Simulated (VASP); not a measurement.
# Cs (Fm-3m) in VASP: a series of runs

Runs on Cs. Level: PBEsol. Tasks: single point.

Everything below comes from runs of VASP 6.6.1. Logs are shortened: lines on timing, memory, paths and dates and some standing lists are left out, and cuts for length are marked.

**1. The cell of the first run**

The structure is cubic, space group Fm-3m (No. 225). The conventional cell has a = 7.296 Å, b = 7.296 Å, c = 7.296 Å, α = 90.00°, β = 90.00°, γ = 90.00°.

This isn't the form of Cs at room conditions, which is bcc.

**2. Single point, PBEsol (97.11 Å³/atom)**

INCAR reads:

```
SYSTEM = Cs
PREC = Accurate
ENCUT = 500
EDIFF = 1E-6
ISMEAR = 0
SIGMA = 0.05
LREAL = .False.
LASPH = .True.
NELM = 120
ALGO = Normal
ISIF = 2
LWAVE = .False.
LCHARG = .False.
GGA = PS
NBANDS = 10
GGA_COMPAT = .False.
```

KPOINTS reads:

```
Automatic mesh
0
Gamma
  10 10 10
  0 0 0
```

POSCAR reads:

```
Cs
1.0
    0.0000000000      3.6481743180      3.6481743180
    3.6481743180      0.0000000000      3.6481743180
    3.6481743180      3.6481743180      0.0000000000
Cs
1
Direct
    0.0000000000      0.0000000000      0.0000000000
```

Potentials or basis: VASP PAW PBE potentials, release 64 (Cs_sv).

Command:

```console
> cat potpaw_PBE.64/Cs_sv/POTCAR > POTCAR
> mpirun -np 1 vasp_std > vasp.out
```

OUTCAR:

```text
SYSTEM = Cs
   PREC = Accurate
   ENCUT = 500
   EDIFF = 1E-6
   ISMEAR = 0
   LREAL = .False.
   LASPH = .True.
   NELM = 120
   ISIF = 2
   GGA = PS

 ion  position               nearest neighbor table
   1  0.000  0.000  0.000-

  LATTYP: Found a face centered cubic cell.
 ALAT       =     7.2963486360

  Lattice vectors:

 A1 = (   0.0000000000,   3.6481743180,   3.6481743180)
 A2 = (   3.6481743180,   0.0000000000,   3.6481743180)
 A3 = (   3.6481743180,   3.6481743180,   0.0000000000)

Analysis of symmetry for initial positions (statically):
=====================================================================
 Subroutine PRICEL returns:
 Original cell was already a primitive cell.

 Routine SETGRP: Setting up the symmetry group for a
 face centered cubic supercell.

 Subroutine GETGRP returns: Found 48 space group operations
 (whereof 48 operations were pure point group operations)
 out of a pool of 48 trial point group operations.

The static configuration has the point symmetry O_h .

Analysis of symmetry for dynamics (positions and initial velocities):
=====================================================================
 Subroutine PRICEL returns:
 Original cell was already a primitive cell.

 Routine SETGRP: Setting up the symmetry group for a
 face centered cubic supercell.

 Subroutine GETGRP returns: Found 48 space group operations
 (whereof 48 operations were pure point group operations)
 out of a pool of 48 trial point group operations.

The dynamic configuration has the point symmetry O_h .

 Subroutine INISYM returns: Found 48 space group operations
 (whereof 48 operations are pure point group operations),
 and found     1 'primitive' translations

----------------------------------------------------------------------------------------

                                     Primitive cell

  volume of cell :      97.1084

  direct lattice vectors                    reciprocal lattice vectors
     0.000000000  3.648174318  3.648174318    -0.137054854  0.137054854  0.137054854
     3.648174318  0.000000000  3.648174318     0.137054854 -0.137054854  0.137054854
     3.648174318  3.648174318  0.000000000     0.137054854  0.137054854 -0.137054854

  length of vectors
     5.159297598  5.159297598  5.159297598     0.237385971  0.237385971  0.237385971

  position of ions in fractional coordinates (direct lattice)
     0.000000000  0.000000000  0.000000000

  ion indices of the primitive-cell ions
   primitive index   ion index
                 1           1

----------------------------------------------------------------------------------------

 KPOINTS: Automatic mesh

Automatic generation of k-mesh.
 Grid dimensions read from file:
 generate k-points for:   10   10   10

 Generating k-lattice:

  Cartesian coordinates                     Fractional coordinates (reciprocal lattice)
    -0.013705485  0.013705485  0.013705485     0.100000000  0.000000000  0.000000000
     0.013705485 -0.013705485  0.013705485     0.000000000  0.100000000  0.000000000
     0.013705485  0.013705485 -0.013705485     0.000000000  0.000000000  0.100000000

  Length of vectors
     0.023738597  0.023738597  0.023738597

  Shift w.r.t. Gamma in fractional coordinates (k-lattice)
     0.000000000  0.000000000  0.000000000

 Subroutine IBZKPT returns following result:
 ===========================================

 Found     47 irreducible k-points:

 Following reciprocal coordinates:
            Coordinates               Weight
  0.000000  0.000000  0.000000      1.000000
  0.100000  0.000000  0.000000      8.000000
  0.200000  0.000000  0.000000      8.000000
  0.300000  0.000000  0.000000      8.000000
  0.400000  0.000000  0.000000      8.000000
  0.500000  0.000000  0.000000      4.000000
[... 16 lines left out ...]
  0.300000  0.300000  0.000000      6.000000
  0.400000  0.300000  0.000000     24.000000
 [... further k-points ...]
   k-points           NKPTS =     47   k-points in BZ     NKDIM =     47   number of bands    NBANDS=     10
   number of dos      NEDOS =    301   number of ions     NIONS =      1
   total plane-waves  NPLWV =  64000
   dimension x,y,z NGX =    40 NGY =   40 NGZ =   40
   dimension x,y,z NGXF=    80 NGYF=   80 NGZF=   80
   ions per type =               1
   NGX,Y,Z   is equivalent  to a cutoff of  12.89, 12.89, 12.89 a.u.
   NGXF,Y,Z  is equivalent  to a cutoff of  25.78, 25.78, 25.78 a.u.
 SYSTEM =  Cs
   PREC   = accura    normal or accurate (medium, high low for compatibility)
   ISTART =      0    job   : 0-new  1-cont  2-samecut
   ICHARG =      2    charge: 1-file 2-atom 10-const
   ISPIN  =      1    spin polarized calculation?
   LNONCOLLINEAR =      F non collinear calculations
   LSORBIT =      F    spin-orbit coupling
   LASPH  =      T    aspherical Exc in radial PAW
   ENCUT  =  500.0 eV  36.75 Ry    6.06 a.u.   9.41  9.41  9.41*2*pi/ulx,y,z
   NELM   =    120;   NELMIN=  2; NELMDL= -5     # of ELM steps
   EDIFF  = 0.1E-05   stopping-criterion for ELM
   LREAL  =      F    real-space projection
   EDIFFG = 0.1E-04   stopping-criterion for IOM
   NSW    =      0    number of steps for IOM
   IBRION =     -1    ionic relax: 0-MD 1-quasi-New 2-CG
   NFREE  =      0    steps in history (QN), initial steepest desc. (CG)
   ISIF   =      2    stress and relaxation
   ISYM   =      2    0-nonsym 1-usesym 2-fastsym
   POTIM  = 0.5000    time-step for ionic-motion
   TEBEG  =    0.0;   TEEND  =   0.0 temperature during run
   PSTRESS=    0.0 pullay stress
   NELECT =       9.0000    total number of electrons
   NUPDOWN=      -1.0000    fix difference up-down
   EMIN   =  10.00;   EMAX   =-10.00  energy-range for DOS
   EFERMI =   0.00;   METHOD = LEGACY
   ISMEAR =     0;   SIGMA  =   0.05  broadening in eV -4-tet -1-fermi 0-gaus
   EFERMI_NEDOS =   21; number of points for ismear=-14 and -15
   IALGO  =     38    algorithm
   IMIX   =      4    mixing-type and parameters
     AMIX     =   0.40;   BMIX     =  1.00
     AMIX_MAG =   1.60;   BMIX_MAG =  1.00
  volume/ion in A,a.u.               =      97.11       655.32
  Fermi-wavevector in a.u.,A,eV,Ry     =   0.740861  1.400024  7.467899  0.548875
  Thomas-Fermi vector in A             =   1.835364
   LORBIT       =      0    0 simple, 1 ext, 2 COOP (PROOUT), +10 PAW based schemes
   GGA     = PS    functional components
   LHFCALC =     F    Hartree Fock is set to
   AEXX    =    0.0000 exact exchange contribution
   IVDW    =     0    specifies the selected vdW correction
   LEPSILON=     F    determine dielectric tensor
   LRPA    =     F    only Hartree local field effects (RPA)
 non-spin polarized calculation
 Gauss-broadening in eV      SIGMA  =   0.05
  energy-cutoff  :      500.00
  volume of cell :       97.11
 maximum number of plane-waves:      2501
 NGX is ok and might be reduce to    40

 number of electron       9.0000000 magnetization

 Free energy of the ion-electron system (eV)
  ---------------------------------------------------
  ext. energy  EPLUGINS =         0.00000000
  ---------------------------------------------------
  free energy    TOTEN  =        -0.93067114 eV

  energy without entropy =       -0.92874144  energy(sigma->0) =       -0.92970629

 E-fermi :   0.7981     XC(G=0):  -5.9369

 val. band max:        0.7819284837   @ k =   0.4000   0.4000   0.0000
 cond. band min:       0.8011790404   @ k =   0.5000   0.1000   0.0000
 fundamental gap:      0.0192505568
 Fermi energy:         0.7980828674

 k-point     1 :       0.0000    0.0000    0.0000
  band No.  band energies     occupation
      1     -22.9315      2.00000
      2      -9.6173      2.00000
      3      -9.6173      2.00000
      4      -9.6173      2.00000
      5      -1.0403      2.00000
      6       3.3633      0.00000
      7       3.3633      0.00000
      8       3.3633      0.00000
      9       4.6459      0.00000
     10       4.6459      0.00000

 k-point     2 :       0.1000    0.0000    0.0000
  band No.  band energies     occupation
      1     -22.9302      2.00000
      2      -9.6417      2.00000
      3      -9.6204      2.00000
      4      -9.6204      2.00000
      5      -0.9153      2.00000
      6       3.1402      0.00000
      7       3.4212      0.00000
      8       3.4212      0.00000
      9       4.5335      0.00000
     10       4.5335      0.00000

 k-point     3 :       0.2000    0.0000    0.0000
  band No.  band energies     occupation
      1     -22.9268      2.00000
      2      -9.7043      2.00000
      3      -9.6284      2.00000
      4      -9.6284      2.00000
      5      -0.5640      2.00000
      6       2.7019      0.00000
      7       3.4942      0.00000
      8       3.4942      0.00000
      9       4.4429      0.00000
     10       4.4429      0.00000

 k-point     4 :       0.3000    0.0000    0.0000
  band No.  band energies     occupation
      1     -22.9226      2.00000
      2      -9.7791      2.00000
      3      -9.6383      2.00000
      4      -9.6383      2.00000
      5      -0.0595      2.00000
      6       2.2792      0.00000
      7       3.3986      0.00000
      8       3.3986      0.00000
      9       4.7248      0.00000
     10       4.7248      0.00000
[... 222 lines left out ...]
 k-point    22 :      -0.2000    0.2000    0.0000
  band No.  band energies     occupation
      1     -22.9211      2.00000
      2      -9.7672      2.00000
      3      -9.6845      2.00000
      4      -9.6371      2.00000
      5       0.1359      2.00000
      6       2.3405      0.00000
      7       2.8270      0.00000
      8       3.7447      0.00000
      9       4.0449      0.00000
     10       5.3898      0.00000

 k-point    23 :       0.3000    0.3000    0.0000
  band No.  band energies     occupation
      1     -22.9196      2.00000
      2      -9.7712      2.00000
      3      -9.6743      2.00000
      4      -9.6743      2.00000
      5       0.2333      2.00000
      6       2.1271      0.00000
      7       2.7743      0.00000
      8       4.1414      0.00000
      9       4.1414      0.00000
     10       5.2139      0.00000

 k-point    24 :       0.4000    0.3000    0.0000
  band No.  band energies     occupation
      1     -22.9169      2.00000
      2      -9.8024      2.00000
      3      -9.6917      2.00000
      4      -9.6840      2.00000
      5       0.6104      2.00000
      6       1.9737      0.00000
      7       2.5310      0.00000
      8       4.2471      0.00000
      9       4.5068      0.00000
     10       5.5097      0.00000

 [... further k-points ...]

------------------------ aborting loop because EDIFF is reached ----------------------------------------

  FORCE on cell =-STRESS in cart. coord.  units (eV):
  Direction    XX          YY          ZZ          XY          YZ          ZX
  --------------------------------------------------------------------------------------
  -------------------------------------------------------------------------------------
  Total        0.1801505      0.1801505      0.1801505      0.0000000      0.0000000      0.0000000
  in kB        2.9722778      2.9722778      2.9722778      0.0000000      0.0000000      0.0000000
  external PRESSURE =       2.9722778 kB  Pullay stress =       0.0000000 kB

 VOLUME and BASIS-vectors are now :
 -----------------------------------------------------------------------------
  energy-cutoff  :      500.00
  volume of cell :       97.11
      direct lattice vectors                 reciprocal lattice vectors
     0.000000000  3.648174318  3.648174318    -0.137054854  0.137054854  0.137054854
     3.648174318  0.000000000  3.648174318     0.137054854 -0.137054854  0.137054854
     3.648174318  3.648174318  0.000000000     0.137054854  0.137054854 -0.137054854

 POSITION                                       TOTAL-FORCE (eV/Angst)
 -----------------------------------------------------------------------------------
      0.00000      0.00000      0.00000         0.000000     -0.000000      0.000000
 -----------------------------------------------------------------------------------
    total drift:                               -0.000000     -0.000000     -0.000000

  FREE ENERGIE OF THE ION-ELECTRON SYSTEM (eV)
  ---------------------------------------------------
  free  energy   TOTEN  =        -0.9306711398 eV

  energy  without entropy=       -0.9287414443  energy(sigma->0) =       -0.92970629
```

Wall time 58 s (1 thread of AMD EPYC 7R13, shared host); peak memory 0.24 GiB.

Results:

```
Free energy            : -0.9307 eV
Pressure               : 0.3 GPa
Band gap on the k mesh : zero (an odd number of electrons rules out a gap without spin polarisation)
```

Levels at points of the mesh, in eV from the Fermi level:
| k point | band 1 | band 2 | band 3 | band 4 | band 5 | band 6 | band 7 | band 8 | band 9 | band 10 |
| --- | --- | --- | --- | --- | --- | --- | --- | --- | --- | --- |
| (0.00, 0.00, 0.00) | -23.73 | -10.42 | -10.42 | -10.42 | -1.84 | 2.57 | 2.57 | 2.57 | 3.85 | 3.85 |
| (0.50, 0.00, 0.00) | -23.72 | -10.66 | -10.45 | -10.45 | -0.08 | 0.98 | 2.40 | 2.40 | 4.81 | 4.82 |
| (0.50, 0.50, 0.00) | -23.71 | -10.64 | -10.50 | -10.50 | 0.16 | 0.95 | 1.76 | 4.56 | 4.56 | 4.83 |

Caveat: the PAW data sets were made with another functional, which shifts forces and pressure a little; spin-orbit coupling is left out, which moves the levels of the heavy elements.

**3. Single point, PBEsol (101.52 Å³/atom)**

This run uses another cell than the first one, of 101.52 Å³/atom.

INCAR reads:

```
SYSTEM = Cs
ALGO     = Normal         ! electronic algorithm
EDIFF    = 1E-6           ! SCF threshold, eV
ENCUT    = 500            ! plane-wave cutoff, eV
GGA      = PS             ! functional
GGA_COMPAT= .False.      
ISIF     = 2              ! what is computed and relaxed
ISMEAR   = 0              ! smearing method
LASPH    = .True.         ! aspherical terms in the spheres
LCHARG   = .False.        ! write CHGCAR
LREAL    = .False.        ! projectors in reciprocal space
LWAVE    = .False.        ! write WAVECAR
NBANDS   = 10             ! bands
NELM     = 120            ! most SCF steps
PREC     = Accurate       ! precision mode
SIGMA    = 0.05           ! smearing width, eV
```

KPOINTS reads:

```
k-points
0
Gamma
  10 10 10
  0 0 0
```

POSCAR reads:

```
Cs
1.0
    0.0000000000      3.7026327097      3.7026327097
    3.7026327097      0.0000000000      3.7026327097
    3.7026327097      3.7026327097      0.0000000000
Cs
1
Direct
    0.0000000000      0.0000000000      0.0000000000
```

Potentials or basis: VASP PAW PBE potentials, release 64 (Cs_sv).

Command:

```console
> cat potpaw_PBE.64/Cs_sv/POTCAR > POTCAR
> mpirun -np 1 vasp_std > vasp.out
```

Run time: 58 s. Hardware: 1 thread of AMD EPYC 7R13, shared host; peak memory 0.24 GiB.

It converged, with:

| Item | Value |
| --- | --- |
| Free energy | -0.9373 eV |
| Pressure | 0.2 GPa |
| Band gap on the k mesh | zero (an odd number of electrons rules out a gap without spin polarisation) |

Levels at points of the mesh, in eV from the Fermi level:
```
           k point  band 3  band 4  band 5  band 6  band 7  band 8
(0.00, 0.00, 0.00)  -10.45  -10.45   -1.79    2.54    2.54    2.54
(0.50, 0.00, 0.00)  -10.48  -10.48   -0.06    0.92    2.38    2.38
(0.50, 0.50, 0.00)  -10.52  -10.52    0.20    0.98    1.67    4.42
```

Caveat: the PAW data sets were made with another functional, which shifts forces and pressure a little; spin-orbit coupling is left out, which moves the levels of the heavy elements.

**4. Single point, PBEsol (105.94 Å³/atom)**

This run uses another cell than the first one, of 105.94 Å³/atom.

INCAR reads:

```
PREC = Accurate
ENCUT = 500
EDIFF = 1E-6
ISMEAR = 0
SIGMA = 0.05
LREAL = F
LASPH = T
NELM = 120
ALGO = Normal
ISIF = 2
LWAVE = F
LCHARG = F
GGA = PS
NBANDS = 10
GGA_COMPAT = F
```

KPOINTS reads:

```
Automatic mesh
0
Gamma
  10 10 10
```

POSCAR reads:

```
Cs
1.0
    0.0000000000      3.7555346101      3.7555346101
    3.7555346101      0.0000000000      3.7555346101
    3.7555346101      3.7555346101      0.0000000000
Cs
1
Direct
    0.0000000000      0.0000000000      0.0000000000
```

Command:

```console
> cat potpaw_PBE.64/Cs_sv/POTCAR > POTCAR
> mpirun -np 1 vasp_std > vasp.out
```

It took 59 s on 1 thread of AMD EPYC 7R13, shared host; peak memory 0.24 GiB.

It converged, with:

| Item | Value |
| --- | --- |
| Free energy | -0.9407 eV |
| Pressure | 0.1 GPa |
| Band gap on the k mesh | zero (an odd number of electrons rules out a gap without spin polarisation) |

Levels at points of the mesh, in eV from the Fermi level:
```tsv
k point	band 3	band 4	band 5	band 6	band 7	band 8
(0.00, 0.00, 0.00)	-10.48	-10.48	-1.75	2.52	2.52	2.52
(0.50, 0.00, 0.00)	-10.51	-10.51	-0.05	0.87	2.37	2.37
(0.50, 0.50, 0.00)	-10.55	-10.55	0.23	1.01	1.59	4.28
```

Caveat: the PAW data sets were made with another functional, which shifts forces and pressure a little; spin-orbit coupling is left out, which moves the levels of the heavy elements.

**5. The runs side by side**

| cell | gap on the mesh (eV) | pressure (GPa) |
| --- | --- | --- |
| a = 5.159 Å, angles 60.0°, 1 atom | none | 0.3 |
| a = 5.236 Å, angles 60.0°, 1 atom | none | 0.2 |
| a = 5.311 Å, angles 60.0°, 1 atom | none | 0.1 |

Alike in all rows: task single point; level PBEsol; potentials or basis VASP PAW PBE potentials, release 64 (Cs_sv); no spin polarisation; k mesh 10 × 10 × 10; cutoff (eV) 500; smearing gaussian 0.05 eV.

Caveats: the PAW data sets were made with another functional, which shifts forces and pressure a little; spin-orbit coupling is left out, which moves the levels of the heavy elements.

Absolute energies hang on the potentials; compare differences alone.

The gap in the log of VASP goes by the Fermi energy; the results here count the filled bands.